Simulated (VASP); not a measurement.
# Ca3F (P4/mmm) in VASP: relaxation of cell and atoms with PBE

Aim: the relaxation of cell and atoms of Ca3F with PBE.

All numbers are computed with VASP 6.6.1; they aren't measurements. Logs are shortened: lines on timing, memory, paths and dates and some standing lists are left out, and cuts for length are marked.

**1. The cell of the first run**

It takes space group P4/mmm (No. 123, tetragonal). Conventional cell: a = 4.514 Å, b = 4.514 Å, c = 4.468 Å, α = 90.00°, β = 90.00°, γ = 90.00°. Ca (site symmetry mmm) has 8 Ca at 3.18 to 3.19 Å and 4 F at 3.18 Å within 4.2 Å. Within 4.2 Å of Ca (site symmetry 4/mmm) lie 8 Ca at 3.18 Å and 4 F at 3.19 Å. F (site symmetry 4/mmm) has 12 Ca at 3.18 to 3.19 Å within 4.2 Å.

**2. Relaxation of cell and atoms, PBE**

INCAR reads:

```
ALGO     = Normal         # electronic algorithm
EDIFF    = 1E-7           # SCF threshold, eV
EDIFFG   = -0.04          # ionic threshold
ENCUT    = 1350           # plane-wave cutoff, eV
GGA      = PE             # functional
GGA_COMPAT= F            
IBRION   = 2              # ionic algorithm
ISIF     = 3              # what is computed and relaxed
ISMEAR   = 0              # smearing method
LASPH    = T              # aspherical terms in the spheres
LCHARG   = F              # write CHGCAR
LREAL    = F              # projectors in reciprocal space
LWAVE    = F              # write WAVECAR
NELM     = 120            # most SCF steps
NELMIN   = 4            
NSW      = 90             # ionic steps
PREC     = Accurate       # precision mode
SIGMA    = 0.1            # smearing width, eV
```

KPOINTS reads:

```
k-points
0
Gamma
  4 4 4
```

POSCAR reads:

```
Ca3F
1.0
    4.5144928071      0.0000000000      0.0000000000
    0.0000000000      4.5144928071      0.0000000000
    0.0000000000      0.0000000000      4.4680901221
Ca F
3 1
Direct
    0.0000000000      0.5000000000      0.5000000000
    0.5000000000      0.0000000000      0.5000000000
    0.5000000000      0.5000000000      0.0000000000
    0.0000000000      0.0000000000      0.0000000000
```

Potentials or basis: VASP PAW PBE potentials, release 64 (Ca_sv, F_h).

The run is started by

```bash
$ cat potpaw_PBE.64/Ca_sv/POTCAR potpaw_PBE.64/F_h/POTCAR > POTCAR
$ mpirun -np 1 vasp_std > vasp.out
```

OUTCAR:

```text
EDIFF = 1E-7
   EDIFFG = -0.04
   ENCUT = 1350
   GGA = PE
   IBRION = 2
   ISIF = 3
   ISMEAR = 0
   LASPH = T
   LREAL = F
   NELM = 120
   NELMIN = 4
   NSW = 90
   PREC = Accurate

 ion  position               nearest neighbor table
   1  0.000  0.500  0.500-
   2  0.500  0.000  0.500-
   3  0.500  0.500  0.000-
   4  0.000  0.000  0.000-

  LATTYP: Found a simple tetragonal cell.
 ALAT       =     4.5144928071
 C/A-ratio  =     0.9897213957

  Lattice vectors:

 A1 = (   4.5144928071,   0.0000000000,   0.0000000000)
 A2 = (   0.0000000000,   4.5144928071,   0.0000000000)
 A3 = (   0.0000000000,   0.0000000000,   4.4680901221)

Analysis of symmetry for initial positions (statically):
=====================================================================
 Subroutine PRICEL returns:
 Original cell was already a primitive cell.

 Routine SETGRP: Setting up the symmetry group for a
 simple tetragonal supercell.

 Subroutine GETGRP returns: Found 16 space group operations
 (whereof 16 operations were pure point group operations)
 out of a pool of 16 trial point group operations.

The static configuration has the point symmetry D_4h.

Analysis of symmetry for dynamics (positions and initial velocities):
=====================================================================
 Subroutine PRICEL returns:
 Original cell was already a primitive cell.

 Routine SETGRP: Setting up the symmetry group for a
 simple tetragonal supercell.

 Subroutine GETGRP returns: Found 16 space group operations
 (whereof 16 operations were pure point group operations)
 out of a pool of 16 trial point group operations.

The dynamic configuration has the point symmetry D_4h.

 Subroutine INISYM returns: Found 16 space group operations
 (whereof 16 operations are pure point group operations),
 and found     1 'primitive' translations

----------------------------------------------------------------------------------------

                                     Primitive cell

  volume of cell :      91.0626

  direct lattice vectors                    reciprocal lattice vectors
     4.514492807  0.000000000  0.000000000     0.221508826  0.000000000  0.000000000
     0.000000000  4.514492807  0.000000000     0.000000000  0.221508826  0.000000000
     0.000000000  0.000000000  4.468090122     0.000000000  0.000000000  0.223809273

  length of vectors
     4.514492807  4.514492807  4.468090122     0.221508826  0.221508826  0.223809273

  position of ions in fractional coordinates (direct lattice)
     0.000000000  0.500000000  0.500000000
     0.500000000  0.000000000  0.500000000
     0.500000000  0.500000000  0.000000000
     0.000000000  0.000000000  0.000000000

  ion indices of the primitive-cell ions
   primitive index   ion index
                 1           1
                 2           2
                 3           3
                 4           4

----------------------------------------------------------------------------------------

 KPOINTS: k-points

Automatic generation of k-mesh.
 Grid dimensions read from file:
 generate k-points for:    4    4    4

 Generating k-lattice:

  Cartesian coordinates                     Fractional coordinates (reciprocal lattice)
     0.055377206  0.000000000  0.000000000     0.250000000  0.000000000  0.000000000
     0.000000000  0.055377206  0.000000000     0.000000000  0.250000000  0.000000000
     0.000000000  0.000000000  0.055952318     0.000000000  0.000000000  0.250000000

  Length of vectors
     0.055377206  0.055377206  0.055952318

  Shift w.r.t. Gamma in fractional coordinates (k-lattice)
     0.000000000  0.000000000  0.000000000

 Subroutine IBZKPT returns following result:
 ===========================================

 Found     18 irreducible k-points:

 Following reciprocal coordinates:
            Coordinates               Weight
  0.000000  0.000000  0.000000      1.000000
  0.250000  0.000000  0.000000      4.000000
  0.500000  0.000000  0.000000      2.000000
  0.250000  0.250000  0.000000      4.000000
  0.500000  0.250000  0.000000      4.000000
  0.500000  0.500000  0.000000      1.000000
[... 10 lines left out ...]
  0.500000  0.250000  0.500000      4.000000
  0.500000  0.500000  0.500000      1.000000
   k-points           NKPTS =     18   k-points in BZ     NKDIM =     18   number of bands    NBANDS=     22
   number of dos      NEDOS =    301   number of ions     NIONS =      4
   total plane-waves  NPLWV = 157464
   dimension x,y,z NGX =    54 NGY =   54 NGZ =   54
   dimension x,y,z NGXF=   108 NGYF=  108 NGZF=  108
   ions per type =               3   1
   NGX,Y,Z   is equivalent  to a cutoff of  19.89, 19.89, 20.09 a.u.
   NGXF,Y,Z  is equivalent  to a cutoff of  39.77, 39.77, 40.18 a.u.
 SYSTEM =  unknown system
   PREC   = accura    normal or accurate (medium, high low for compatibility)
   ISTART =      0    job   : 0-new  1-cont  2-samecut
   ICHARG =      2    charge: 1-file 2-atom 10-const
   ISPIN  =      1    spin polarized calculation?
   LNONCOLLINEAR =      F non collinear calculations
   LSORBIT =      F    spin-orbit coupling
   LASPH  =      T    aspherical Exc in radial PAW
   ENCUT  = 1350.0 eV  99.22 Ry    9.96 a.u.  13.52 13.52 13.39*2*pi/ulx,y,z
   NELM   =    120;   NELMIN=  4; NELMDL= -5     # of ELM steps
   EDIFF  = 0.1E-06   stopping-criterion for ELM
   LREAL  =      F    real-space projection
   EDIFFG = -.4E-01   stopping-criterion for IOM
   NSW    =     90    number of steps for IOM
   IBRION =      2    ionic relax: 0-MD 1-quasi-New 2-CG
   NFREE  =      1    steps in history (QN), initial steepest desc. (CG)
   ISIF   =      3    stress and relaxation
   ISYM   =      2    0-nonsym 1-usesym 2-fastsym
   POTIM  = 0.5000    time-step for ionic-motion
   TEBEG  =    0.0;   TEEND  =   0.0 temperature during run
   PSTRESS=    0.0 pullay stress
   NELECT =      37.0000    total number of electrons
   NUPDOWN=      -1.0000    fix difference up-down
   EMIN   =  10.00;   EMAX   =-10.00  energy-range for DOS
   EFERMI =   0.00;   METHOD = LEGACY
   ISMEAR =     0;   SIGMA  =   0.10  broadening in eV -4-tet -1-fermi 0-gaus
   EFERMI_NEDOS =   21; number of points for ismear=-14 and -15
   IALGO  =     38    algorithm
   IMIX   =      4    mixing-type and parameters
     AMIX     =   0.40;   BMIX     =  1.00
     AMIX_MAG =   1.60;   BMIX_MAG =  1.00
  volume/ion in A,a.u.               =      22.77       153.63
  Fermi-wavevector in a.u.,A,eV,Ry     =   1.212538  2.291365 20.003953  1.470249
  Thomas-Fermi vector in A             =   2.348019
   LORBIT       =      0    0 simple, 1 ext, 2 COOP (PROOUT), +10 PAW based schemes
   GGA     = PE    functional components
   LHFCALC =     F    Hartree Fock is set to
   AEXX    =    0.0000 exact exchange contribution
   IVDW    =     0    specifies the selected vdW correction
   LEPSILON=     F    determine dielectric tensor
   LRPA    =     F    only Hartree local field effects (RPA)
 conjugate gradient relaxation of ions
 non-spin polarized calculation
 Gauss-broadening in eV      SIGMA  =   0.10
  energy-cutoff  :     1350.00
  volume of cell :       91.06
 maximum number of plane-waves:     10299
   NGX = 27   NGY = 27   NGZ = 27

--------------------------------------- Ionic step        1  -------------------------------------------

 number of electron      36.9999998 magnetization

 Free energy of the ion-electron system (eV)
  ---------------------------------------------------
  ext. energy  EPLUGINS =         0.00000000
  ---------------------------------------------------
  free energy    TOTEN  =        -8.06175550 eV

  energy without entropy =       -8.03384851  energy(sigma->0) =       -8.04780201

 E-fermi :   4.4725     XC(G=0):  -9.2416

 val. band max:        4.4452368357   @ k =   0.2500   0.2500   0.0000
 cond. band min:       4.4742678764   @ k =   0.2500   0.0000   0.2500
 fundamental gap:      0.0290310407
 Fermi energy:         4.4725327513

 k-point     1 :       0.0000    0.0000    0.0000
  band No.  band energies     occupation
      1     -37.4992      2.00000
      2     -37.3337      2.00000
      3     -37.3000      2.00000
      4     -19.3188      2.00000
      5     -18.8082      2.00000
      6     -18.8082      2.00000
[... 14 lines left out ...]
     21       4.5362      0.36791
     22       4.5716      0.16136
[... 521 lines left out ...]
 POSITION                                       TOTAL-FORCE (eV/Angst)
 -----------------------------------------------------------------------------------
      0.00000      2.55726      2.51951         0.000000      0.000000      0.000000
      2.55726      0.00000      2.51951         0.000000     -0.000000      0.000000
      2.55726      2.55726      0.00000         0.000000      0.000000      0.000000
      0.00000      0.00000      0.00000         0.000000     -0.000000      0.000000
 -----------------------------------------------------------------------------------
    total drift:                                0.000000      0.000000      0.000000

  FREE ENERGIE OF THE ION-ELECTRON SYSTEM (eV)
  ---------------------------------------------------
  free  energy   TOTEN  =        -9.4301570828 eV

  energy  without entropy=       -9.3920189978  energy(sigma->0) =       -9.41108804

[... ionic steps 4 to 17 ...]

--------------------------------------- Ionic step       18  -------------------------------------------

 number of electron      37.0000001 magnetization

------------------------ aborting loop because EDIFF is reached ----------------------------------------

  FORCE on cell =-STRESS in cart. coord.  units (eV):
  Direction    XX          YY          ZZ          XY          YZ          ZX
  --------------------------------------------------------------------------------------
  -------------------------------------------------------------------------------------
  Total        0.3597192      0.3597192      0.6769794      0.0000000     -0.0000000     -0.0000000
  in kB        4.2866272      4.2866272      8.0672879      0.0000000     -0.0000000     -0.0000000
  external PRESSURE =       5.5468475 kB  Pullay stress =       0.0000000 kB

 VOLUME and BASIS-vectors are now :
 -----------------------------------------------------------------------------
  energy-cutoff  :     1350.00
  volume of cell :      134.45
      direct lattice vectors                 reciprocal lattice vectors
     5.893391948 -0.000000000  0.000000000     0.169681570  0.000000000 -0.000000000
     0.000000000  5.893391948  0.000000000     0.000000000  0.169681570 -0.000000000
     0.000000000  0.000000000  3.871041510    -0.000000000 -0.000000000  0.258328410
[... 39 lines left out ...]
 POSITION                                       TOTAL-FORCE (eV/Angst)
 -----------------------------------------------------------------------------------
      0.00000      2.95135      1.94422         0.000000      0.000000      0.000000
      2.95135      0.00000      1.94422         0.000000     -0.000000      0.000000
      2.95135      2.95135      0.00000         0.000000     -0.000000      0.000000
      5.90271      0.00000     -0.00000        -0.000000      0.000000      0.000000
 -----------------------------------------------------------------------------------
    total drift:                                0.000000      0.000000      0.000000

  FREE ENERGIE OF THE ION-ELECTRON SYSTEM (eV)
  ---------------------------------------------------
  free  energy   TOTEN  =        -9.8948692890 eV

  energy  without entropy=       -9.8789660493  energy(sigma->0) =       -9.88691767

--------------------------------------- Ionic step       20  -------------------------------------------

 number of electron      37.0000004 magnetization

 Free energy of the ion-electron system (eV)
  ---------------------------------------------------
  ext. energy  EPLUGINS =         0.00000000
  ---------------------------------------------------
  free energy    TOTEN  =        -9.89852375 eV

  energy without entropy =       -9.88250263  energy(sigma->0) =       -9.89051319

 E-fermi :   1.7427     XC(G=0):  -7.6822

 val. band max:        1.7415758944   @ k =   0.2500   0.2500   0.2500
 cond. band min:       1.8235799722   @ k =   0.5000   0.0000   0.0000
 fundamental gap:      0.0820040778
 Fermi energy:         1.7426536368

 k-point     1 :       0.0000    0.0000    0.0000
  band No.  band energies     occupation
      1     -40.5683      2.00000
      2     -40.5642      2.00000
      3     -39.9652      2.00000
      4     -21.5790      2.00000
      5     -21.5790      2.00000
      6     -21.5394      2.00000
[... 14 lines left out ...]
     21       2.9503      0.00000
     22       3.1527      0.00000
[... 445 lines left out ...]
 POSITION                                       TOTAL-FORCE (eV/Angst)
 -----------------------------------------------------------------------------------
      0.00000      2.96067      1.96160        -0.000000      0.000000      0.000000
      2.96067      0.00000      1.96160        -0.000000     -0.000000      0.000000
      2.96067      2.96067      0.00000         0.000000      0.000000      0.000000
      0.00000      0.00000      3.92321        -0.000000     -0.000000      0.000000
 -----------------------------------------------------------------------------------
    total drift:                                0.000000      0.000000      0.000000

  FREE ENERGIE OF THE ION-ELECTRON SYSTEM (eV)
  ---------------------------------------------------
  free  energy   TOTEN  =        -9.8985237459 eV

  energy  without entropy=       -9.8825026253  energy(sigma->0) =       -9.89051319

 reached required accuracy - stopping structural energy minimisation
```

Wall time 38 min (1 thread of Intel Xeon Platinum 8488C (Sapphire Rapids), shared host); peak memory 0.54 GiB.

Results:

```
Free energy                           : -9.8985 eV
Relaxed volume                        : 34.39 Å³/atom
Relaxed cell                          : a = 5.921 Å, b = 5.921 Å, c = 3.923 Å, α = 90.00°, β = 90.00°, γ = 90.00°
Space group after relaxing (to 0.1 Å) : P4/mmm (No. 123)
Energy gained by relaxing             : 459.2 meV/atom
Ionic steps                           : 20
Pressure after relaxing               : 0.1 GPa
Band gap on the k mesh                : zero (an odd number of electrons rules out a gap without spin polarisation)
```

The path:
| step | energy change (eV) | largest force (eV/Å) | pressure (GPa) | volume (Å³) |
| --- | --- | --- | --- | --- |
| 1 | 0.0000 | 0.0000 | 12.72 | 91.06 |
| 2 | -1.1831 | 0.0000 | 3.32 | 117.02 |
| 3 | -1.3684 | 0.0000 | 0.88 | 131.81 |
| 4 | -1.3875 | 0.0000 | 0.06 | 138.46 |
| 5 | -1.3875 | 0.0000 | -0.06 | 139.55 |
| 6 | -1.3890 | 0.0000 | -0.06 | 139.56 |
| 7 | -1.3960 | 0.0000 | -0.08 | 139.56 |
| 8 | -1.4198 | 0.0000 | -0.11 | 139.50 |
| 9 | -1.4983 | 0.0000 | -0.13 | 139.10 |
| 10 | -1.7089 | 0.0000 | 0.07 | 137.09 |
| 11 | -1.5106 | 0.0000 | 1.76 | 127.86 |
| 12 | -1.8026 | 0.0000 | 0.36 | 135.23 |
| 13 | -1.8101 | 0.0000 | 0.91 | 132.31 |
| 14 | -1.8271 | 0.0000 | 0.66 | 133.66 |
| 15 | -1.8266 | 0.0000 | 0.71 | 133.40 |
| 16 | -1.8278 | 0.0000 | 0.66 | 133.76 |
| 17 | -1.8281 | 0.0000 | 0.60 | 134.11 |
| 18 | -1.8295 | 0.0000 | 0.55 | 134.45 |
| 19 | -1.8331 | 0.0000 | 0.39 | 135.48 |
| 20 | -1.8368 | 0.0000 | 0.09 | 137.56 |

Final structure:
```
Ca F
1.0
     5.92133    0.00000    0.00000
     0.00000    5.92133    0.00000
     0.00000    0.00000    3.92321
Ca F
3 1
Cartesian
  0.0000 2.9607 1.9616
  2.9607 0.0000 1.9616
  2.9607 2.9607 0.0000
  0.0000 0.0000 3.9232
```

Levels at points of the mesh, in eV from the Fermi level:
```tsv
k point	band 16	band 17	band 18	band 19	band 20	band 21	band 22
(0.00, 0.00, 0.00)	-3.31	-2.97	-0.56	-0.14	0.41	1.21	1.41
(0.50, 0.00, 0.00)	-2.98	-2.33	-1.62	0.08	0.61	0.90	1.39
(0.50, 0.50, 0.00)	-2.99	-1.95	-0.98	-0.98	0.49	1.30	1.94
(0.00, 0.00, 0.50)	-3.26	-1.18	-0.74	0.93	0.93	0.95	1.22
(0.50, 0.00, 0.50)	-3.26	-0.65	-0.39	-0.21	0.60	0.65	1.13
(0.50, 0.50, 0.50)	-3.26	-0.65	-0.48	-0.48	0.34	0.68	0.96
```

Caveat: the volume moved by over 15 % at a fixed basis, so the end points are rough.

The gap in the log of VASP goes by the Fermi energy; the results here count the filled bands.